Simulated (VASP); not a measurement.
# Sc (P6_3/mmc) in VASP: single point with PBEsol+D4

Aim: the single point of Sc with PBEsol+D4.

All numbers are computed with VASP 6.6.1; they aren't measurements. Logs are shortened: lines on timing, memory, paths and dates and some standing lists are left out, and cuts for length are marked.

### 1 The cell of the first run

The structure is hexagonal, space group P6_3/mmc (No. 194). Conventional cell: a = 3.257 Å, b = 3.257 Å, c = 5.048 Å, α = 90.00°, β = 90.00°, γ = 120.00°. Within 4.1 Å of Sc (site symmetry -6m2) lie 12 Sc at 3.15 to 3.26 Å.

### 2 Single point, PBEsol+D4

Input file INCAR:

```
SYSTEM = Sc
ALGO = Normal
EDIFF = 1E-6
ENCUT = 500
GGA = PS
GGA_COMPAT = .FALSE.
ISIF = 2
ISMEAR = 0
IVDW = 13
LASPH = .TRUE.
LCHARG = .TRUE.
LELF = .TRUE.
LREAL = .FALSE.
LVHAR = .TRUE.
LWAVE = .FALSE.
NBANDS = 18
NELM = 120
PREC = Accurate
SIGMA = 0.1
```

Input file KPOINTS:

```
k-points
0
G
  15 15 8
  0 0 0
```

Input file POSCAR:

```
Sc
1.0
    3.2571152056      0.0000000000      0.0000000000
   -1.6285576028      2.8207445111      0.0000000000
    0.0000000000      0.0000000000      5.0481884765
Sc
2
Direct
    0.3333333333      0.6666666667      0.2500000000
    0.6666666667      0.3333333333      0.7500000000
```

Potentials or basis: VASP PAW PBE potentials, release 64 (Sc_sv).

Run with:

```console
cat potpaw_PBE.64/Sc_sv/POTCAR > POTCAR
mpirun -np 1 vasp_std > vasp.out
```

OUTCAR:

```text
SYSTEM = Sc
   EDIFF = 1E-6
   ENCUT = 500
   GGA = PS
   ISIF = 2
   ISMEAR = 0
   IVDW = 13
   LASPH = .TRUE.
   LREAL = .FALSE.
   NELM = 120
   PREC = Accurate

 ion  position               nearest neighbor table
   1  0.333  0.667  0.250-   2 3.15   2 3.15   2 3.15   2 3.15   2 3.15   2 3.15
   2  0.667  0.333  0.750-   1 3.15   1 3.15   1 3.15   1 3.15   1 3.15   1 3.15

  LATTYP: Found a hexagonal cell.
 ALAT       =     3.2571152056
 C/A-ratio  =     1.5498955848

  Lattice vectors:

 A1 = (   3.2571152056,   0.0000000000,   0.0000000000)
 A2 = (  -1.6285576028,   2.8207445111,   0.0000000000)
 A3 = (   0.0000000000,   0.0000000000,   5.0481884765)

Analysis of symmetry for initial positions (statically):
=====================================================================
 Subroutine PRICEL returns:
 Original cell was already a primitive cell.

 Routine SETGRP: Setting up the symmetry group for a
 hexagonal supercell.

 Subroutine GETGRP returns: Found 24 space group operations
 (whereof 12 operations were pure point group operations)
 out of a pool of 24 trial point group operations.

The static configuration has the point symmetry D_3d.
 The point group associated with its full space group is D_6h.

Analysis of symmetry for dynamics (positions and initial velocities):
=====================================================================
 Subroutine PRICEL returns:
 Original cell was already a primitive cell.

 Routine SETGRP: Setting up the symmetry group for a
 hexagonal supercell.

 Subroutine GETGRP returns: Found 24 space group operations
 (whereof 12 operations were pure point group operations)
 out of a pool of 24 trial point group operations.

The dynamic configuration has the point symmetry D_3d.
 The point group associated with its full space group is D_6h.

 Subroutine INISYM returns: Found 24 space group operations
 (whereof 12 operations are pure point group operations),
 and found     1 'primitive' translations

----------------------------------------------------------------------------------------

                                     Primitive cell

  volume of cell :      46.3802

  direct lattice vectors                    reciprocal lattice vectors
     3.257115206  0.000000000  0.000000000     0.307020150  0.177258166  0.000000000
    -1.628557603  2.820744511  0.000000000     0.000000000  0.354516333  0.000000000
     0.000000000  0.000000000  5.048188477     0.000000000  0.000000000  0.198090861

  length of vectors
     3.257115206  3.257115206  5.048188477     0.354516333  0.354516333  0.198090861

  position of ions in fractional coordinates (direct lattice)
     0.333333333  0.666666667  0.250000000
[... 81 lines left out ...]
   NSW    =      0    number of steps for IOM
   IBRION =     -1    ionic relax: 0-MD 1-quasi-New 2-CG
   NFREE  =      0    steps in history (QN), initial steepest desc. (CG)
   ISIF   =      2    stress and relaxation
   ISYM   =      2    0-nonsym 1-usesym 2-fastsym
   POTIM  = 0.5000    time-step for ionic-motion
   TEBEG  =    0.0;   TEEND  =   0.0 temperature during run
   PSTRESS=    0.0 pullay stress
   NELECT =      22.0000    total number of electrons
   NUPDOWN=      -1.0000    fix difference up-down
   EMIN   =  10.00;   EMAX   =-10.00  energy-range for DOS
   EFERMI =   0.00;   METHOD = LEGACY
   ISMEAR =     0;   SIGMA  =   0.10  broadening in eV -4-tet -1-fermi 0-gaus
   EFERMI_NEDOS =   21; number of points for ismear=-14 and -15
   IALGO  =     38    algorithm
   IMIX   =      4    mixing-type and parameters
     AMIX     =   0.40;   BMIX     =  1.00
     AMIX_MAG =   1.60;   BMIX_MAG =  1.00
  volume/ion in A,a.u.               =      23.19       156.49
  Fermi-wavevector in a.u.,A,eV,Ry     =   1.276747  2.412702 22.178631  1.630083
  Thomas-Fermi vector in A             =   2.409386
   LORBIT       =      0    0 simple, 1 ext, 2 COOP (PROOUT), +10 PAW based schemes
   GGA     = PS    functional components
   LHFCALC =     F    Hartree Fock is set to
   AEXX    =    0.0000 exact exchange contribution
   IVDW    =    13    specifies the selected vdW correction
   LEPSILON=     F    determine dielectric tensor
   LRPA    =     F    only Hartree local field effects (RPA)
 non-spin polarized calculation
 Gauss-broadening in eV      SIGMA  =   0.10
  energy-cutoff  :      500.00
  volume of cell :       46.38
 maximum number of plane-waves:      1197
 NGX is ok and might be reduce to    24

 number of electron      22.0000008 magnetization

 Free energy of the ion-electron system (eV)
  ---------------------------------------------------
  ext. energy  EPLUGINS =         0.00000000
  ---------------------------------------------------
  free energy    TOTEN  =       -13.21702906 eV

  energy without entropy =      -13.19856432  energy(sigma->0) =      -13.20779669

 E-fermi :   3.9322     XC(G=0): -10.2417

 val. band max:        3.9248011705   @ k =   0.4000   0.2000   0.3750
 cond. band min:       3.9450158600   @ k =   0.2667   0.0667   0.3750
 fundamental gap:      0.0202146895
 Fermi energy:         3.9322433191

 k-point     1 :       0.0000    0.0000    0.0000
  band No.  band energies     occupation
      1     -45.1138      2.00000
      2     -45.0180      2.00000
      3     -24.0964      2.00000
      4     -23.6681      2.00000
      5     -23.6681      2.00000
      6     -23.5842      2.00000
[... 481 lines left out ...]
      5     -23.8297      2.00000
      6     -23.8243      2.00000
[... 10 lines left out ...]
     17       7.9894      0.00000
     18       8.1309      0.00000

 [... further k-points ...]

------------------------ aborting loop because EDIFF is reached ----------------------------------------

  DFT-D4 for vdW energy calculation

  Edisp (eV):   -0.33129

  FORCE on cell =-STRESS in cart. coord.  units (eV):
  Direction    XX          YY          ZZ          XY          YZ          ZX
  --------------------------------------------------------------------------------------
  -------------------------------------------------------------------------------------
  Total      -0.00023    -0.00023    -0.00172     0.00000    -0.00000    -0.00000
  in kB      -0.00796    -0.00796    -0.05927     0.00000    -0.00000    -0.00000
  external pressure =       -0.03 kB  Pullay stress =        0.00 kB

 VOLUME and BASIS-vectors are now :
 -----------------------------------------------------------------------------
  energy-cutoff  :      500.00
  volume of cell :       46.38
      direct lattice vectors                 reciprocal lattice vectors
     3.257115206  0.000000000  0.000000000     0.307020150  0.177258166  0.000000000
    -1.628557603  2.820744511  0.000000000     0.000000000  0.354516333  0.000000000
     0.000000000  0.000000000  5.048188477     0.000000000  0.000000000  0.198090861

 POSITION                                       TOTAL-FORCE (eV/Angst)
 -----------------------------------------------------------------------------------
     -0.00000      1.88050      1.26205        -0.000000      0.000000      0.000000
      1.62856      0.94025      3.78614         0.000000     -0.000000      0.000000
 -----------------------------------------------------------------------------------
    total drift:                               -0.000000      0.000000     -0.000000

  FREE ENERGIE OF THE ION-ELECTRON SYSTEM (eV)
  ---------------------------------------------------
  free  energy   TOTEN  =       -13.5483156298 eV

  energy  without entropy=      -13.5298508910  energy(sigma->0) =      -13.53908326
```

Wall time 36 s (1 thread of Intel Xeon 8481C, shared host); peak memory 0.22 GiB.

What came out:

| Property | Result |
| --- | --- |
| Free energy | -13.5483 eV |
| Pressure | 0.0 GPa |
| Band gap on the k mesh | zero (bands 11 and 12 overlap by 1.62 eV) |
| Dispersion energy per atom | -0.166 eV |

Levels at points of the mesh, in eV from the Fermi level:
```tsv
k point	band 7	band 8	band 9	band 10	band 11	band 12	band 13	band 14	band 15	band 16
(0.00, 0.00, 0.00)	-27.52	-27.48	-5.24	-1.72	0.81	1.66	1.66	1.97	2.16	2.16
(0.00, 0.00, 0.50)	-27.56	-27.56	-3.61	-3.61	1.03	1.03	1.56	1.56	1.56	1.56
```

Caveat: the PAW data sets were made with another functional, which shifts forces and pressure a little.

The gap in the log of VASP goes by the Fermi energy; the results here count the filled bands.